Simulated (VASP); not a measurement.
# Si3Ru5 (Pbam) in VASP: single point with PBEsol

Aim: the single point of Si3Ru5 with PBEsol.

Everything below comes from runs of VASP 6.6.1. Logs are shortened: lines on timing, memory, paths and dates and some standing lists are left out, and cuts for length are marked.

### 1 The cell of the first run

It takes space group Pbam (No. 55, orthorhombic). The conventional cell has a = 5.206 Å, b = 9.769 Å, c = 4.012 Å, α = 90.00°, β = 90.00°, γ = 90.00°. Within 3.3 Å of Si (site symmetry 2/m) lie 10 Ru at 2.37 to 3.21 Å and 4 Si at 3.07 Å. Si (site symmetry m) has 10 Ru at 2.45 to 2.84 Å and 3 Si at 3.00 to 3.07 Å within 3.2 Å. Within 3.3 Å of Ru (site symmetry 2/m) lie 6 Si at 2.50 to 2.60 Å and 8 Ru at 2.78 to 2.86 Å. Within 3.3 Å of Ru (site symmetry m) lie 6 Si at 2.37 to 3.21 Å and 8 Ru at 2.64 to 2.86 Å. Within 3.2 Å of Ru (site symmetry m) lie 6 Si at 2.43 to 2.78 Å and 7 Ru at 2.72 to 2.86 Å.

### 2 Single point, PBEsol

The input, INCAR:

```
SYSTEM = Si3Ru5
  ALGO = Normal
  EDIFF = 1E-6
  ENCUT = 500
  GGA = PS
  GGA_COMPAT = .False.
  ISIF = 2
  ISMEAR = 0
  LASPH = .True.
  LCHARG = .False.
  LREAL = .False.
  LWAVE = .False.
  NBANDS = 96
  NELM = 120
  PREC = Accurate
  SIGMA = 0.1
```

The input, KPOINTS:

```
k-points
0
Gamma
  8 4 10
  0 0 0
```

The input, POSCAR:

```
Si3Ru5
1.0
    5.2056361158      0.0000000000      0.0000000000
    0.0000000000      9.7691267302      0.0000000000
    0.0000000000      0.0000000000      4.0118237761
Si Ru
6 10
Direct
    0.0000000000      0.0000000000      0.0000000000
    0.5000000000      0.5000000000      0.0000000000
    0.3664030680      0.8639680217      0.5000000000
    0.6335969320      0.1360319783      0.5000000000
    0.8664030680      0.6360319783      0.5000000000
    0.1335969320      0.3639680217      0.5000000000
    0.0000000000      0.5000000000      0.0000000000
    0.5000000000      0.0000000000      0.0000000000
    0.1565672959      0.7725680105      0.0000000000
    0.8434327041      0.2274319895      0.0000000000
    0.6565672959      0.7274319895      0.0000000000
    0.3434327041      0.2725680105      0.0000000000
    0.3339393230      0.6096206507      0.5000000000
    0.6660606770      0.3903793493      0.5000000000
    0.8339393230      0.8903793493      0.5000000000
    0.1660606770      0.1096206507      0.5000000000
```

Potentials or basis: VASP PAW PBE potentials, release 64 (Si, Ru_pv).

Started as:

```sh
> cat potpaw_PBE.64/Si/POTCAR potpaw_PBE.64/Ru_pv/POTCAR > POTCAR
> mpirun -np 1 vasp_std > vasp.out
```

OUTCAR:

```text
SYSTEM = Si3Ru5
   EDIFF = 1E-6
   ENCUT = 500
   GGA = PS
   ISIF = 2
   ISMEAR = 0
   LASPH = .True.
   LREAL = .False.
   NELM = 120
   PREC = Accurate

 ion  position               nearest neighbor table
   1  0.000  0.000  0.000-   9 2.37  10 2.37  15 2.43  16 2.43  15 2.43  16 2.43   8 2.60   8 2.60
                             4 3.07   4 3.07   3 3.07   3 3.07  12 3.21  11 3.21
   2  0.500  0.500  0.000-  11 2.37  12 2.37  13 2.43  14 2.43  13 2.43  14 2.43   7 2.60   7 2.60
                             6 3.07   6 3.07   5 3.07   5 3.07  10 3.21   9 3.21
   3  0.366  0.864  0.500-  15 2.45   9 2.45   9 2.45  13 2.49   8 2.50   8 2.50  16 2.62  15 2.78
                            11 2.84  11 2.84   4 3.00   1 3.07   1 3.07
   4  0.634  0.136  0.500-  16 2.45  10 2.45  10 2.45  14 2.49   8 2.50   8 2.50  15 2.62  16 2.78
                            12 2.84  12 2.84   3 3.00   1 3.07   1 3.07
   5  0.866  0.636  0.500-  13 2.45  11 2.45  11 2.45  15 2.49   7 2.50   7 2.50  14 2.62  13 2.78
                             9 2.84   9 2.84   6 3.00   2 3.07   2 3.07
   6  0.134  0.364  0.500-  14 2.45  12 2.45  12 2.45  16 2.49   7 2.50   7 2.50  13 2.62  14 2.78
                            10 2.84  10 2.84   5 3.00   2 3.07   2 3.07
   7  0.000  0.500  0.000-   5 2.50   6 2.50   5 2.50   6 2.50   2 2.60   2 2.60  10 2.78   9 2.78
                            12 2.85  11 2.85  14 2.86  13 2.86  14 2.86  13 2.86
   8  0.500  0.000  0.000-   3 2.50   4 2.50   3 2.50   4 2.50   1 2.60   1 2.60  12 2.78  11 2.78
                            10 2.85   9 2.85  16 2.86  15 2.86  16 2.86  15 2.86
   9  0.157  0.773  0.000-   1 2.37   3 2.45   3 2.45  11 2.64  11 2.64  13 2.72  13 2.72   7 2.78
                             5 2.84   5 2.84   8 2.85  15 2.86  15 2.86   2 3.21
  10  0.843  0.227  0.000-   1 2.37   4 2.45   4 2.45  12 2.64  12 2.64  14 2.72  14 2.72   7 2.78
                             6 2.84   6 2.84   8 2.85  16 2.86  16 2.86   2 3.21
  11  0.657  0.727  0.000-   2 2.37   5 2.45   5 2.45   9 2.64   9 2.64  15 2.72  15 2.72   8 2.78
                             3 2.84   3 2.84   7 2.85  13 2.86  13 2.86   1 3.21
  12  0.343  0.273  0.000-   2 2.37   6 2.45   6 2.45  10 2.64  10 2.64  16 2.72  16 2.72   8 2.78
                             4 2.84   4 2.84   7 2.85  14 2.86  14 2.86   1 3.21
  13  0.334  0.610  0.500-   2 2.43   2 2.43   5 2.45   3 2.49   6 2.62   9 2.72   9 2.72  14 2.75
                             5 2.78  11 2.86  11 2.86   7 2.86   7 2.86
  14  0.666  0.390  0.500-   2 2.43   2 2.43   6 2.45   4 2.49   5 2.62  10 2.72  10 2.72  13 2.75
                             6 2.78  12 2.86  12 2.86   7 2.86   7 2.86
  15  0.834  0.890  0.500-   1 2.43   1 2.43   3 2.45   5 2.49   4 2.62  11 2.72  11 2.72  16 2.75
                             3 2.78   9 2.86   9 2.86   8 2.86   8 2.86
  16  0.166  0.110  0.500-   1 2.43   1 2.43   4 2.45   6 2.49   3 2.62  12 2.72  12 2.72  15 2.75
                             4 2.78  10 2.86  10 2.86   8 2.86   8 2.86

  LATTYP: Found a simple orthorhombic cell.
 ALAT       =     4.0118237761
 B/A-ratio  =     1.2975734744
 C/A-ratio  =     2.4350837114

  Lattice vectors:

 A1 = (   0.0000000000,   0.0000000000,   4.0118237761)
 A2 = (   5.2056361158,   0.0000000000,   0.0000000000)
 A3 = (   0.0000000000,   9.7691267302,   0.0000000000)

Analysis of symmetry for initial positions (statically):
[... 177 lines left out ...]
  Fermi-wavevector in a.u.,A,eV,Ry     =   1.522179  2.876501 31.525081  2.317028
  Thomas-Fermi vector in A             =   2.630793
   LORBIT       =      0    0 simple, 1 ext, 2 COOP (PROOUT), +10 PAW based schemes
   GGA     = PS    functional components
   LHFCALC =     F    Hartree Fock is set to
   AEXX    =    0.0000 exact exchange contribution
   IVDW    =     0    specifies the selected vdW correction
   LEPSILON=     F    determine dielectric tensor
   LRPA    =     F    only Hartree local field effects (RPA)
 non-spin polarized calculation
 Gauss-broadening in eV      SIGMA  =   0.10
  energy-cutoff  :      500.00
  volume of cell :      204.02
 maximum number of plane-waves:      5212
 NGX is ok and might be reduce to    40

 number of electron     164.0000028 magnetization

 Free energy of the ion-electron system (eV)
  ---------------------------------------------------
  ext. energy  EPLUGINS =         0.00000000
  ---------------------------------------------------
  free energy    TOTEN  =      -144.03110986 eV

  energy without entropy =     -143.96803502  energy(sigma->0) =     -143.99957244

 E-fermi :  12.5166     XC(G=0): -13.5561

 val. band max:       12.5117442832   @ k =   0.1250   0.2500   0.5000
 cond. band min:      12.5174998030   @ k =   0.5000   0.0000   0.2000
 fundamental gap:      0.0057555199
 Fermi energy:        12.5166191634

 k-point     1 :       0.0000    0.0000    0.0000
  band No.  band energies     occupation
      1     -30.3240      2.00000
      2     -30.2851      2.00000
      3     -30.1369      2.00000
      4     -30.0826      2.00000
      5     -30.0761      2.00000
      6     -30.0731      2.00000
[... 2317 lines left out ...]
     93      15.5363      0.00000
     94      15.8875      0.00000

 [... further k-points ...]

 [bands above 94 left out]

------------------------ aborting loop because EDIFF is reached ----------------------------------------

  FORCE on cell =-STRESS in cart. coord.  units (eV):
  Direction    XX          YY          ZZ          XY          YZ          ZX
  --------------------------------------------------------------------------------------
  -------------------------------------------------------------------------------------
  Total        0.2025017      0.3328678      0.3279688      0.0000000      0.0000000      0.0000000
  in kB        1.5902592      2.6140325      2.5755602      0.0000000      0.0000000      0.0000000
  external PRESSURE =       2.2599506 kB  Pullay stress =       0.0000000 kB

 VOLUME and BASIS-vectors are now :
 -----------------------------------------------------------------------------
  energy-cutoff  :      500.00
  volume of cell :      204.02
      direct lattice vectors                 reciprocal lattice vectors
     5.205636116  0.000000000  0.000000000     0.192099482  0.000000000  0.000000000
     0.000000000  9.769126730  0.000000000     0.000000000  0.102363295  0.000000000
     0.000000000  0.000000000  4.011823776     0.000000000  0.000000000  0.249263192

 POSITION                                       TOTAL-FORCE (eV/Angst)
 -----------------------------------------------------------------------------------
      0.00000      0.00000      0.00000         0.000000      0.000000      0.000000
      2.60282      4.88456      0.00000         0.000000      0.000000      0.000000
      1.90736      8.44021      2.00591         0.000499      0.003498      0.000000
      3.29828      1.32891      2.00591        -0.000499     -0.003498     -0.000000
      4.51018      6.21348      2.00591         0.000499     -0.003498      0.000000
      0.69546      3.55565      2.00591        -0.000499      0.003498     -0.000000
[... 8 lines left out ...]
      4.34118      8.69823      2.00591         0.002837     -0.005225      0.000000
      0.86445      1.07090      2.00591        -0.002837      0.005225     -0.000000
 -----------------------------------------------------------------------------------
    total drift:                                0.000000     -0.000000      0.000000

  FREE ENERGIE OF THE ION-ELECTRON SYSTEM (eV)
  ---------------------------------------------------
  free  energy   TOTEN  =      -144.0311098636 eV

  energy  without entropy=     -143.9680350176  energy(sigma->0) =     -143.99957244
```

Wall time 37 min (1 thread of Intel Xeon 8259CL, shared host); peak memory 1.1 GiB.

Results:

```yaml
Free_energy: -144.0311 eV
Pressure: 0.2 GPa
Largest_force: 0.026 eV/Å
Band_gap_on_the_k_mesh: zero (bands 82 and 83 overlap by 0.68 eV)
```

Forces in eV/Å, atoms in the order of the input:
```
Si   0.000  0.000  0.000
Si   0.000  0.000  0.000
Si   0.000  0.003  0.000
Si   0.000 -0.003  0.000
Si   0.000 -0.003  0.000
Si   0.000  0.003  0.000
Ru   0.000  0.000  0.000
Ru   0.000  0.000  0.000
Ru  -0.005 -0.025  0.000
Ru   0.005  0.025  0.000
Ru  -0.005  0.025  0.000
Ru   0.005 -0.025  0.000
Ru   0.003  0.005  0.000
Ru  -0.003 -0.005  0.000
Ru   0.003 -0.005  0.000
Ru  -0.003  0.005  0.000
```

Caveat: the PAW data sets were made with another functional, which shifts forces and pressure a little.
